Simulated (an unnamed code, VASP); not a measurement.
## GaF: VASP beside the unnamed code

Contents of INCAR:

```
ALGO = Normal ; EDIFF = 1E-6
ENCUT = 600 ; GGA = PE
GGA_COMPAT = F ; ISIF = 2
ISMEAR = -1 ; LASPH = T
LCHARG = F ; LREAL = F
LWAVE = F ; NBANDS = 17
NELM = 120 ; PREC = Accurate
SIGMA = 0.05
```

KPOINTS

```
k-points
0
Gamma
  9 9 7
```

Contents of POSCAR:

```
GaF
1.0
    2.8486279496      0.0000000000      0.0000000000
    0.0000000000      2.8486279496      0.0000000000
    0.0000000000      0.0000000000      3.8632037241
Ga F
1 1
Direct
    0.0000000000      0.0000000000      0.0000000000
    0.5000000000      0.5000000000      0.5000000000
```

input.yaml

```yaml
crystal:
  lattice:
    - [2.8486279496, 0.0, 0.0]
    - [0.0, 2.8486279496, 0.0]
    - [0.0, 0.0, 3.8632037241]
  atoms:
    - { symbol: Ga, position: [0.0, 0.0, 0.0] }
    - { symbol: F, position: [0.5, 0.5, 0.5] }
kpoints:
  mp_grid: { grid: [9, 9, 7] }
scf:
  occupations: { method: fermi_dirac, width: 0.05 }
hamiltonian:
  xc: pbe
  pseudopotentials: { kind: all_electron, lapw: { basis_error: 0.0005 } }
output:
  forces: true
  stress: true
  eigenvalues: true
```

Change from the starting cell: volume scaled by 0.96.

Alike in both runs: task single point; functional PBE; k mesh 9 × 9 × 7; occupations fermi-dirac, width 0.05 eV; no spin polarisation.

|  | VASP | unnamed code |
| --- | --- | --- |
| version | VASP 6.6.1 | unnamed code |
| potentials or method | VASP PAW PBE potentials, release 64 (Ga_d, F), cutoff 600 eV | all-electron LAPW, scalar-relativistic |

VASP gave:

- gap on the k mesh at the Fermi level (eV): 0.18
- least direct gap on the mesh (eV): 1.59
- pressure (GPa): -2.7
- traceless stress, the component that is largest in VASP (GPa): -10.02

Problem. What did the unnamed code give for the same quantities?

Solution. gap on the k mesh at the Fermi level (eV): 0.18; least direct gap on the mesh (eV): 1.60; pressure (GPa): -2.4; traceless stress, the component that is largest in VASP (GPa): -9.99.

The unnamed code ran all-electron here, and VASP with PAW potentials.

Time and hardware:

|  | VASP | unnamed code |
| --- | --- | --- |
| wall time | not given | 24 s |
| run on | 1 core | 1 thread |
| processor | Intel Xeon 8259CL | Intel Xeon at 2.5 GHz (Skylake/Cascade Lake) |
| launch command | `mpirun -np 1 vasp_std > vasp.out` | `dft run input.yaml --threads 1 --pin off --max-ram 3072MiB --backend cpu --events-out ev --progress --plain --runs-dir out` |

Each run was timed once on a shared host, so it is rough. A run may also have computed things that aren't shown. The unnamed code was a development build. These times show the scale of the cost.
